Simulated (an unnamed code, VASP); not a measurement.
**Ir in VASP and in the unnamed code**

INCAR

```
ALGO = Fast ; EDIFF = 1E-7
ENCUT = 520 ; GGA = PE
ISIF = 2 ; ISMEAR = 0
LASPH = True ; LCHARG = False
LREAL = False ; LWAVE = False
NBANDS = 16 ; NELM = 80
PREC = Accurate ; SIGMA = 0.15
```

The input KPOINTS:

```
k-points
0
Gamma
  24 24 20
```

Contents of POSCAR:

```
Ir
1.0
    0.0000000000     -1.9197000000     -1.9197000000
   -1.9197000000      0.0000000000     -1.9197000000
    1.9197000000      1.9197000000     -3.8394000000
Ir
2
Direct
    0.5558282294      0.5558282294      0.4999870631
   -0.0558282294     -0.0558282294      0.0000129369
```

Input for the unnamed code:

```yaml
crystal:
  lattice:
    - [0.0, -1.9197, -1.9197]
    - [-1.9197, 0.0, -1.9197]
    - [1.9197, 1.9197, -3.8394]
  atoms:
    - { symbol: Ir, position: [0.5558282294, 0.5558282294, 0.4999870631] }
    - { symbol: Ir, position: [-0.0558282294, -0.0558282294, 1.29369e-05] }
basis:
  ecutwfc: 420
kpoints:
  mp_grid: { grid: [24, 24, 20] }
hamiltonian:
  xc: pbe
scf:
  occupations: { method: gaussian, width: 0.15 }
output:
  forces: true
  stress: true
  eigenvalues: true
  write_density: true
  write_potential: true
  elf: true
  volumetric_format: npy
```

Change from the starting cell: mode 4 (116.2 1/cm) frozen in, largest displacement +0.263 Å.

Alike in both runs: task single point; functional PBE; k mesh 24 × 24 × 20; occupations gaussian, width 0.15 eV; no spin polarisation.

```csv
,VASP,unnamed code
version,VASP 6.6.1,unnamed code
potentials or method,"VASP PAW PBE potentials, release 64 (Ir)","scalar-relativistic, plane waves, PAW"
plane-wave cutoff (eV),520,420
valence electrons in the cell,18,34
```

VASP gave:

```
gap on the k mesh at the Fermi level (eV)                     : none
pressure (GPa)                                                : 20.0
traceless stress, the component that is largest in VASP (GPa) : 16.49
rms of the force components (eV/Å)                            : 1.052
```

Which values does the unnamed code return?

gap on the k mesh at the Fermi level (eV): none; pressure (GPa): 19.3; traceless stress, the component that is largest in VASP (GPa): 16.50; rms of the force components (eV/Å): 1.055.

Atom by atom the forces differ by 0.002 eV/Å (rms over components). A gap of «none» marks a metal or a gap that the smearing closes. The functional is the same, so the differences come from potentials, cutoffs and numerics. VASP's potentials hold 18 valence electrons a cell and the unnamed code's 34, so a difference there can come from the potentials and not from the codes.

Neither program's run includes spin-orbit coupling.

Run times:

|  | VASP | unnamed code |
| --- | --- | --- |
| wall time | not given | 54 s |
| run on | 1 core | 2 threads |
| processor | Intel Xeon 6975P-C (Granite Rapids) | Intel Xeon at 2.7 GHz |
| launch command | `mpirun -np 1 vasp_std > vasp.out` | `dft run input.yaml --threads 2 --pin off --max-ram 5120MiB --backend cpu --events-out ev --progress --plain --runs-dir out` |

Each time is that of a single run on a host shared with other jobs, which can slow it. A time includes anything else that the run computed. The unnamed code was a development build.
